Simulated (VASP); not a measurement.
# SnSe2 in VASP: settings compared, part 2 of 2

VASP 6.6.1. Earlier steps stand in the parts before.

### 3 Relaxation of cell and atoms, PBEsol

This run uses another cell than the first one.

INCAR

```
ALGO = Normal
DIPOL = 0.5 0.5 0.299
EDIFF = 1E-6
EDIFFG = -0.005
ENCUT = 600
GGA = PS
IBRION = 2
IDIPOL = 3
ISIF = 3
ISMEAR = -1
LASPH = T
LCHARG = F
LDIPOL = T
LREAL = F
LWAVE = F
NELM = 80
NSW = 80
PREC = Accurate
SIGMA = 0.02
```

KPOINTS

```
k-points
0
Gamma
  12 12 1
```

POSCAR

```
SnSe2
1.0
    3.8662230670      0.0000000000      0.0000000000
   -1.9331115335      3.3482473927      0.0000000000
    0.0000000000      0.0000000000     30.0650267632
Sn Se
1 2
Direct
    0.0000000000      0.0000000000      0.2993511388
    0.3333333333      0.6666666667      0.3524377658
    0.6666666667      0.3333333333      0.2462645118
```

Potentials or basis: VASP PAW PBE potentials, release 64 (Sn_d, Se).

On the command line:

```bash
cat potpaw_PBE.64/Sn_d/POTCAR potpaw_PBE.64/Se/POTCAR > POTCAR
mpirun -np 1 vasp_std > vasp.out
```

OUTCAR:

```text
EDIFF = 1E-6
   EDIFFG = -0.005
   ENCUT = 600
   GGA = PS
   IBRION = 2
   ISIF = 3
   ISMEAR = -1
   LASPH = T
   LREAL = F
   NELM = 80
   NSW = 80
   PREC = Accurate

 ion  position               nearest neighbor table
   1  0.000  0.000  0.299-   2 2.74   3 2.74   2 2.74   3 2.74   3 2.74   2 2.74
   2  0.333  0.667  0.352-   1 2.74   1 2.74   1 2.74
   3  0.667  0.333  0.246-   1 2.74   1 2.74   1 2.74

  LATTYP: Found a hexagonal cell.
 ALAT       =     3.8662230670
 C/A-ratio  =     7.7763300881

  Lattice vectors:

 A1 = (   3.8662230670,   0.0000000000,   0.0000000000)
 A2 = (  -1.9331115335,   3.3482473927,   0.0000000000)
 A3 = (   0.0000000000,   0.0000000000,  30.0650267632)

Analysis of symmetry for initial positions (statically):
=====================================================================
 Subroutine PRICEL returns:
 Original cell was already a primitive cell.

 Routine SETGRP: Setting up the symmetry group for a
 hexagonal supercell.

 Subroutine GETGRP returns: Found 12 space group operations
 (whereof  6 operations were pure point group operations)
 out of a pool of 24 trial point group operations.

The static configuration has the point symmetry C_3v.
 The point group associated with its full space group is D_3d.

Analysis of symmetry for dynamics (positions and initial velocities):
=====================================================================
 Subroutine PRICEL returns:
 Original cell was already a primitive cell.

 Routine SETGRP: Setting up the symmetry group for a
 hexagonal supercell.

 Subroutine GETGRP returns: Found 12 space group operations
 (whereof  6 operations were pure point group operations)
 out of a pool of 24 trial point group operations.

The dynamic configuration has the point symmetry C_3v.
 The point group associated with its full space group is D_3d.

 Subroutine INISYM returns: Found 12 space group operations
 (whereof  6 operations are pure point group operations),
[... 122 lines left out ...]
   LRPA    =     F    only Hartree local field effects (RPA)
 conjugate gradient relaxation of ions
 non-spin polarized calculation
  energy-cutoff  :      600.00
  volume of cell :      389.19
 maximum number of plane-waves:     13051
 NGX is ok and might be reduce to    32
   NGX = 15   NGY = 15   NGZ =121

--------------------------------------- Ionic step        1  -------------------------------------------

 number of electron      25.9999994 magnetization

 dipolmoment           0.000000      0.000000      0.000008 electrons x Angstroem

 Free energy of the ion-electron system (eV)
  ---------------------------------------------------
  ext. energy  EPLUGINS =         0.00000000
  ---------------------------------------------------
  free energy    TOTEN  =       -12.90269435 eV

  energy without entropy =      -12.90269435  energy(sigma->0) =      -12.90269435

------------------------ aborting loop because EDIFF is reached ----------------------------------------

  FORCE on cell =-STRESS in cart. coord.  units (eV):
  Direction    XX          YY          ZZ          XY          YZ          ZX
  --------------------------------------------------------------------------------------
  -------------------------------------------------------------------------------------
  Total       -1.3110488     -1.3110488     -0.8371350      0.0000000      0.0000000      0.0000000
  in kB       -5.3971365     -5.3971365     -3.4461966      0.0000000      0.0000000      0.0000000
  external PRESSURE =      -4.7468232 kB  Pullay stress =       0.0000000 kB
[... 139 lines left out ...]
 number of electron      26.0000003 magnetization

 dipolmoment           0.000000     -0.000000     -0.000016 electrons x Angstroem

 Free energy of the ion-electron system (eV)
  ---------------------------------------------------
  ext. energy  EPLUGINS =         0.00000000
  ---------------------------------------------------
  free energy    TOTEN  =       -12.92652964 eV

  energy without entropy =      -12.92652964  energy(sigma->0) =      -12.92652964

 E-fermi :  -3.5622     XC(G=0):  -2.3601

 val. band max:       -3.9487089311   @ k =   0.0833  -0.0000   0.0000
 cond. band min:      -3.2020364149   @ k =   0.5000   0.0000   0.0000
 fundamental gap:      0.7466725162
 Fermi energy:        -3.5621569384

 k-point     1 :       0.0000    0.0000    0.0000
  band No.  band energies     occupation
      1     -25.0152      2.00000
      2     -25.0152      2.00000
      3     -24.9741      2.00000
      4     -24.9625      2.00000
      5     -24.9625      2.00000
      6     -17.5994      2.00000
[... 359 lines left out ...]
      6     -15.6275      2.00000
[... 9 lines left out ...]
     16       1.2739      0.00000
     17       2.6894      0.00000

------------------------ aborting loop because EDIFF is reached ----------------------------------------

 vacuum level on the upper side and lower side of the slab       (xc-potential included)        -0.240        -0.239

  FORCE on cell =-STRESS in cart. coord.  units (eV):
  Direction    XX          YY          ZZ          XY          YZ          ZX
  --------------------------------------------------------------------------------------
  -------------------------------------------------------------------------------------
  Total       -0.0035743     -0.0035743      0.0059313      0.0000000     -0.0000000      0.0000000
  in kB       -0.0152499     -0.0152499      0.0253062      0.0000000     -0.0000000      0.0000000
  external PRESSURE =      -0.0017312 kB  Pullay stress =       0.0000000 kB
[... 18 lines left out ...]
  FREE ENERGIE OF THE ION-ELECTRON SYSTEM (eV)
  ---------------------------------------------------
  free  energy   TOTEN  =       -12.9265296390 eV

  energy  without entropy=      -12.9265296385  energy(sigma->0) =      -12.92652964

 reached required accuracy - stopping structural energy minimisation

 vacuum level on the upper side and lower side of the slab         1.835         1.836
```

OSZICAR:

```text
N       E                     dE             d eps       ncg     rms          rms(c)
DAV:   1     0.185468892023E+03    0.18547E+03   -0.10896E+04   798   0.125E+03
DAV:   2     0.100021648813E+02   -0.17547E+03   -0.17218E+03   861   0.238E+02
DAV:   3    -0.125809491631E+02   -0.22583E+02   -0.22509E+02   801   0.982E+01
[... 65 lines left out ...]
DAV:   2    -0.129268228928E+02    0.67765E-03   -0.16027E-03   828   0.457E-01    0.888E-02
DAV:   3    -0.129265505615E+02    0.27233E-03   -0.70483E-04   910   0.291E-01    0.265E-02
DAV:   4    -0.129265342299E+02    0.16332E-04   -0.97845E-05   824   0.825E-02    0.116E-02
DAV:   5    -0.129265288057E+02    0.54242E-05   -0.14169E-05   921   0.331E-02    0.451E-03
DAV:   6    -0.129265296390E+02   -0.83334E-06   -0.25489E-06   601   0.194E-02
   5 F= -.12926530E+02 E0= -.12926530E+02  d E =-.140075E-02
```

CONTCAR:

```text
SnSe2
   1.00000000000000
     3.8037004934574483   -0.0000000000000000   -0.0000000000000000
    -1.9018502467287242    3.2941012557031057    0.0000000000000000
    -0.0000000000000000    0.0000000000000000   29.9700328237169877
  Sn              Se
     1     2
Direct
     0.0000000000000000    0.0000000000000000    0.2993511387999988
     0.3333333332999970    0.6666666667000030    0.3523503747970815
     0.6666666667000030    0.3333333332999970    0.2463519028029159

  0.00000000E+00  0.00000000E+00  0.00000000E+00
  0.00000000E+00  0.00000000E+00  0.00000000E+00
  0.00000000E+00  0.00000000E+00  0.00000000E+00
```

Run time: 43 min. Hardware: 1 thread of Intel Xeon 8259CL, shared host; peak memory 0.69 GiB.

Results:

| Item | Value |
| --- | --- |
| Free energy | -12.9265 eV |
| Relaxed cell | a = 3.804 Å, b = 3.804 Å, c = 29.970 Å, α = 90.00°, β = 90.00°, γ = 120.00° |
| Space group after relaxing (to 0.1 Å) | P-3m1 (No. 164) |
| Energy gained by relaxing | 7.9 meV/atom |
| Ionic steps | 5 |
| Band gap on the k mesh | 0.75 eV (least direct gap 1.10 eV) |

The path:
| step | energy change (eV) | largest force (eV/Å) | pressure (GPa) | volume (Å³) |
| --- | --- | --- | --- | --- |
| 1 | 0.0000 | 0.2608 | -0.47 | 389.19 |
| 2 | -0.0115 | 0.3346 | 0.37 | 367.94 |
| 3 | -0.0224 | 0.0782 | 0.00 | 376.39 |
| 4 | -0.0237 | 0.0271 | 0.00 | 375.82 |
| 5 | -0.0238 | 0.0005 | 0.00 | 375.52 |

Final structure:
```xyz
3
Lattice="3.8037 0.0000 0.0000 -1.9019 3.2941 0.0000 0.0000 0.0000 29.9700" Properties=species:S:1:pos:R:3 pbc="T T T"
Sn    0.0000    0.0000    8.9716
Se    0.0000    2.1961   10.5600
Se    1.9018    1.0980    7.3832
```

Caveat: the relaxation moved the vacuum too, so the length across it says nothing of the material; semilocal functionals underestimate gaps, and a narrow one can read as zero; the PAW data sets were made with another functional, which shifts forces and pressure a little; spin-orbit coupling is left out, which moves the levels of the heavy elements.
